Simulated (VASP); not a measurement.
# ZrH3 (P1) in VASP: a series of runs

Runs on ZrH3. Level: PBEsol. Tasks: single point.

Program: VASP 6.6.1. These are calculated values, not measurements. Logs are shortened: lines on timing, memory, paths and dates and some standing lists are left out, and cuts for length are marked.

### 1 The cell of the first run

The typed cell holds 4 atoms: a = 3.126 Å, b = 3.126 Å, c = 3.126 Å, α = 90.00°, β = 90.00°, γ = 90.00°.

### 2 Single point, PBEsol

The input, INCAR:

```
ALGO = Normal
EDIFF = 1E-6
ENCUT = 500
GGA = PS
GGA_COMPAT = False
ISIF = 2
ISMEAR = -1
LASPH = True
LCHARG = False
LREAL = False
LWAVE = False
NBANDS = 16
NELM = 120
PREC = Accurate
SIGMA = 0.1
```

The input, KPOINTS:

```
k-points
0
Gamma
  4 4 4
```

The input, POSCAR:

```
ZrH3
1.0
    3.1260380000      0.0000000000      0.0000000000
    0.0000000000      3.1260380000      0.0000000000
    0.0000000000      0.0000000000      3.1260380000
Zr H
1 3
Direct
    0.0000239012      0.0001810503     -0.0001037339
   -0.0012579849      0.4810468013      0.4991868765
    0.4972943026     -0.0084368247      0.5050210739
    0.5018006247      0.5110049800      0.0051799619
```

Potentials or basis: VASP PAW PBE potentials, release 64 (Zr_sv, H).

Run with:

```
cat potpaw_PBE.64/Zr_sv/POTCAR potpaw_PBE.64/H/POTCAR > POTCAR
mpirun -np 1 vasp_std > vasp.out
```

OUTCAR:

```text
EDIFF = 1E-6
   ENCUT = 500
   GGA = PS
   ISIF = 2
   ISMEAR = -1
   LASPH = True
   LREAL = False
   NELM = 120
   PREC = Accurate

 ion  position               nearest neighbor table
   1  0.000  0.000  1.000-   2 2.17   2 2.17   4 2.18   4 2.19   3 2.19   3 2.21   3 2.22   3 2.23
                             4 2.23   4 2.24   2 2.25   2 2.25
   2  0.999  0.481  0.499-   1 2.17   1 2.17   1 2.25   1 2.25
   3  0.497  0.992  0.505-   1 2.19   1 2.21   1 2.22   1 2.23
   4  0.502  0.511  0.005-   1 2.18   1 2.19   1 2.23   1 2.24

  LATTYP: Found a simple cubic cell.
 ALAT       =     3.1260380000

  Lattice vectors:

 A1 = (   3.1260380000,   0.0000000000,   0.0000000000)
 A2 = (   0.0000000000,   3.1260380000,   0.0000000000)
 A3 = (   0.0000000000,   0.0000000000,   3.1260380000)

Analysis of symmetry for initial positions (statically):
=====================================================================
 Subroutine PRICEL returns:
 Original cell was already a primitive cell.

 Routine SETGRP: Setting up the symmetry group for a
 simple cubic supercell.

 Subroutine GETGRP returns: Found  1 space group operations
 (whereof  1 operations were pure point group operations)
 out of a pool of 48 trial point group operations.

The static configuration has the point symmetry C_1 .

Analysis of symmetry for dynamics (positions and initial velocities):
=====================================================================
 Subroutine PRICEL returns:
 Original cell was already a primitive cell.

 Routine SETGRP: Setting up the symmetry group for a
 simple cubic supercell.

 Subroutine GETGRP returns: Found  1 space group operations
 (whereof  1 operations were pure point group operations)
 out of a pool of 48 trial point group operations.

The dynamic configuration has the point symmetry C_1 .

 Subroutine INISYM returns: Found  1 space group operations
 (whereof  1 operations are pure point group operations),
 and found     1 'primitive' translations

----------------------------------------------------------------------------------------

                                     Primitive cell

  volume of cell :      30.5480

  direct lattice vectors                    reciprocal lattice vectors
     3.126038000  0.000000000  0.000000000     0.319893744  0.000000000  0.000000000
     0.000000000  3.126038000  0.000000000     0.000000000  0.319893744  0.000000000
     0.000000000  0.000000000  3.126038000     0.000000000  0.000000000  0.319893744

  length of vectors
     3.126038000  3.126038000  3.126038000     0.319893744  0.319893744  0.319893744

  position of ions in fractional coordinates (direct lattice)
     0.000023901  0.000181050  0.999896266
     0.998742015  0.481046801  0.499186876
     0.497294303  0.991563175  0.505021074
     0.501800625  0.511004980  0.005179962

  ion indices of the primitive-cell ions
   primitive index   ion index
                 1           1
                 2           2
                 3           3
                 4           4

----------------------------------------------------------------------------------------

 KPOINTS: k-points

Automatic generation of k-mesh.
 Grid dimensions read from file:
 generate k-points for:    4    4    4

 Generating k-lattice:

  Cartesian coordinates                     Fractional coordinates (reciprocal lattice)
     0.079973436  0.000000000  0.000000000     0.250000000  0.000000000  0.000000000
     0.000000000  0.079973436  0.000000000     0.000000000  0.250000000  0.000000000
     0.000000000  0.000000000  0.079973436     0.000000000  0.000000000  0.250000000

  Length of vectors
     0.079973436  0.079973436  0.079973436

  Shift w.r.t. Gamma in fractional coordinates (k-lattice)
     0.000000000  0.000000000  0.000000000

 Subroutine IBZKPT returns following result:
 ===========================================

 Found     36 irreducible k-points:

 Following reciprocal coordinates:
            Coordinates               Weight
  0.000000  0.000000  0.000000      1.000000
  0.250000  0.000000  0.000000      2.000000
  0.000000  0.250000  0.000000      2.000000
  0.000000  0.000000  0.250000      2.000000
  0.500000  0.000000  0.000000      1.000000
  0.000000  0.500000  0.000000      1.000000
[... 16 lines left out ...]
  0.250000  0.250000  0.250000      2.000000
 -0.250000  0.250000  0.250000      2.000000
 [... further k-points ...]
   k-points           NKPTS =     36   k-points in BZ     NKDIM =     36   number of bands    NBANDS=     16
   number of dos      NEDOS =    301   number of ions     NIONS =      4
   total plane-waves  NPLWV =  13824
   dimension x,y,z NGX =    24 NGY =   24 NGZ =   24
   dimension x,y,z NGXF=    48 NGYF=   48 NGZF=   48
   ions per type =               1   3
   NGX,Y,Z   is equivalent  to a cutoff of  12.76, 12.76, 12.76 a.u.
   NGXF,Y,Z  is equivalent  to a cutoff of  25.53, 25.53, 25.53 a.u.
 SYSTEM =  unknown system
   PREC   = accura    normal or accurate (medium, high low for compatibility)
   ISTART =      0    job   : 0-new  1-cont  2-samecut
   ICHARG =      2    charge: 1-file 2-atom 10-const
   ISPIN  =      1    spin polarized calculation?
   LNONCOLLINEAR =      F non collinear calculations
   LSORBIT =      F    spin-orbit coupling
   LASPH  =      T    aspherical Exc in radial PAW
   ENCUT  =  500.0 eV  36.75 Ry    6.06 a.u.   5.70  5.70  5.70*2*pi/ulx,y,z
   NELM   =    120;   NELMIN=  2; NELMDL= -5     # of ELM steps
   EDIFF  = 0.1E-05   stopping-criterion for ELM
   LREAL  =      F    real-space projection
   EDIFFG = 0.1E-04   stopping-criterion for IOM
   NSW    =      0    number of steps for IOM
   IBRION =     -1    ionic relax: 0-MD 1-quasi-New 2-CG
   NFREE  =      0    steps in history (QN), initial steepest desc. (CG)
   ISIF   =      2    stress and relaxation
   ISYM   =      2    0-nonsym 1-usesym 2-fastsym
   POTIM  = 0.5000    time-step for ionic-motion
   TEBEG  =    0.0;   TEEND  =   0.0 temperature during run
   PSTRESS=    0.0 pullay stress
   NELECT =      15.0000    total number of electrons
   NUPDOWN=      -1.0000    fix difference up-down
   EMIN   =  10.00;   EMAX   =-10.00  energy-range for DOS
   EFERMI =   0.00;   METHOD = LEGACY
   ISMEAR =    -1;   SIGMA  =   0.10  broadening in eV -4-tet -1-fermi 0-gaus
   EFERMI_NEDOS =   21; number of points for ismear=-14 and -15
   IALGO  =     38    algorithm
   IMIX   =      4    mixing-type and parameters
     AMIX     =   0.40;   BMIX     =  1.00
     AMIX_MAG =   1.60;   BMIX_MAG =  1.00
  volume/ion in A,a.u.               =       7.64        51.54
  Fermi-wavevector in a.u.,A,eV,Ry     =   1.291549  2.440674 22.695874  1.668100
  Thomas-Fermi vector in A             =   2.423312
   LORBIT       =      0    0 simple, 1 ext, 2 COOP (PROOUT), +10 PAW based schemes
   GGA     = PS    functional components
   LHFCALC =     F    Hartree Fock is set to
   AEXX    =    0.0000 exact exchange contribution
   IVDW    =     0    specifies the selected vdW correction
   LEPSILON=     F    determine dielectric tensor
   LRPA    =     F    only Hartree local field effects (RPA)
 non-spin polarized calculation
  energy-cutoff  :      500.00
  volume of cell :       30.55
 maximum number of plane-waves:       804
 NGX is ok and might be reduce to    24
   NGX = 11   NGY = 11   NGZ = 11

 number of electron      15.0000002 magnetization

 Free energy of the ion-electron system (eV)
  ---------------------------------------------------
  ext. energy  EPLUGINS =         0.00000000
  ---------------------------------------------------
  free energy    TOTEN  =       -20.21960543 eV

  energy without entropy =      -20.17620880  energy(sigma->0) =      -20.19790712

 E-fermi :   8.0549     XC(G=0): -11.3080

 val. band max:        7.8769520740   @ k =   0.0000   0.5000   0.0000
 cond. band min:       8.1705428594   @ k =   0.2500   0.5000   0.2500
 fundamental gap:      0.2935907854
 Fermi energy:         8.0549152070

 k-point     1 :       0.0000    0.0000    0.0000
  band No.  band energies     occupation
      1     -41.4956      2.00000
      2     -19.2450      2.00000
      3     -19.2440      2.00000
      4     -19.2430      2.00000
      5      -2.4212      2.00000
      6       3.5652      2.00000
[... 8 lines left out ...]
     15      15.9765      0.00000
     16      20.8588      0.00000

 k-point     2 :       0.2500    0.0000    0.0000
  band No.  band energies     occupation
      1     -41.4610      2.00000
      2     -19.6326      2.00000
      3     -19.2113      2.00000
      4     -19.2102      2.00000
      5      -1.2972      2.00000
      6       3.4333      2.00000
[... 8 lines left out ...]
     15      18.2799      0.00000
     16      24.8981      0.00000

 k-point     3 :       0.0000    0.2500    0.0000
  band No.  band energies     occupation
      1     -41.4611      2.00000
      2     -19.6316      2.00000
      3     -19.2121      2.00000
      4     -19.2103      2.00000
      5      -1.2984      2.00000
      6       3.4307      2.00000
[... 8 lines left out ...]
     15      18.2120      0.00000
     16      24.9189      0.00000

 k-point     4 :       0.0000    0.0000    0.2500
  band No.  band energies     occupation
      1     -41.4610      2.00000
      2     -19.6310      2.00000
      3     -19.2122      2.00000
      4     -19.2111      2.00000
      5      -1.2967      2.00000
      6       3.4338      2.00000
[... 8 lines left out ...]
     15      18.2303      0.00000
     16      24.9055      0.00000
[... 324 lines left out ...]
 k-point    22 :       0.5000    0.0000    0.5000
  band No.  band energies     occupation
      1     -41.3599      2.00000
      2     -19.8670      2.00000
      3     -19.8655      2.00000
      4     -19.1157      2.00000
      5       0.9019      2.00000
      6       4.3282      2.00000
[... 8 lines left out ...]
     15      18.7671      0.00000
     16      18.7831      0.00000

 k-point    23 :       0.2500    0.2500    0.2500
  band No.  band energies     occupation
      1     -41.3943      2.00000
      2     -19.5691      2.00000
      3     -19.5184      2.00000
      4     -19.5151      2.00000
      5       0.3336      2.00000
      6       3.8565      2.00000
[... 8 lines left out ...]
     15      19.4510      0.00000
     16      19.6528      0.00000

 k-point    24 :      -0.2500    0.2500    0.2500
  band No.  band energies     occupation
      1     -41.3943      2.00000
      2     -19.5686      2.00000
      3     -19.5194      2.00000
      4     -19.5145      2.00000
      5       0.3339      2.00000
      6       3.8363      2.00000
[... 8 lines left out ...]
     15      19.4055      0.00000
     16      19.6993      0.00000

 [... further k-points ...]
[... 5 lines left out ...]
  --------------------------------------------------------------------------------------
  -------------------------------------------------------------------------------------
  Total       -0.7557637     -0.6631149     -0.7287077      0.0032868      0.0021710     -0.0013468
  in kB      -39.6381928    -34.7789633    -38.2191638      0.1723858      0.1138627     -0.0706380
  external PRESSURE =     -37.5454399 kB  Pullay stress =       0.0000000 kB

 VOLUME and BASIS-vectors are now :
 -----------------------------------------------------------------------------
  energy-cutoff  :      500.00
  volume of cell :       30.55
      direct lattice vectors                 reciprocal lattice vectors
     3.126038000  0.000000000  0.000000000     0.319893744  0.000000000  0.000000000
     0.000000000  3.126038000  0.000000000     0.000000000  0.319893744  0.000000000
     0.000000000  0.000000000  3.126038000     0.000000000  0.000000000  0.319893744

 POSITION                                       TOTAL-FORCE (eV/Angst)
 -----------------------------------------------------------------------------------
      0.00007      0.00057      3.12571        -0.003542     -0.028506      0.003568
      3.12211      1.50377      1.56048         0.005855      0.095830      0.025311
      1.55456      3.09966      1.57872         0.013483      0.032954     -0.010680
      1.56865      1.59742      0.01619        -0.015796     -0.100278     -0.018198
 -----------------------------------------------------------------------------------
    total drift:                               -0.000005      0.000019      0.000005

  FREE ENERGIE OF THE ION-ELECTRON SYSTEM (eV)
  ---------------------------------------------------
  free  energy   TOTEN  =       -20.2196054334 eV

  energy  without entropy=      -20.1762088039  energy(sigma->0) =      -20.19790712
```

Wall time 16 s (1 thread of Intel Xeon 8259CL, shared host); peak memory 0.14 GiB.

What came out:

| Item | Value |
| --- | --- |
| Free energy | -20.2196 eV |
| Pressure | -3.8 GPa |
| Largest force | 0.103 eV/Å |

Forces on the atoms (eV/Å):
```
Zr  -0.004 -0.029  0.004
H    0.006  0.096  0.025
H    0.013  0.033 -0.011
H   -0.016 -0.100 -0.018
```

Stress tensor (GPa, compression positive):
```
-3.96  0.02 -0.01
 0.02 -3.48  0.01
-0.01  0.01 -3.82
```

Caveat: the k points lie up to 0.50 Å⁻¹ apart; the PAW data sets were made with another functional, which shifts forces and pressure a little.

(Part 1 of 2 ends here.)
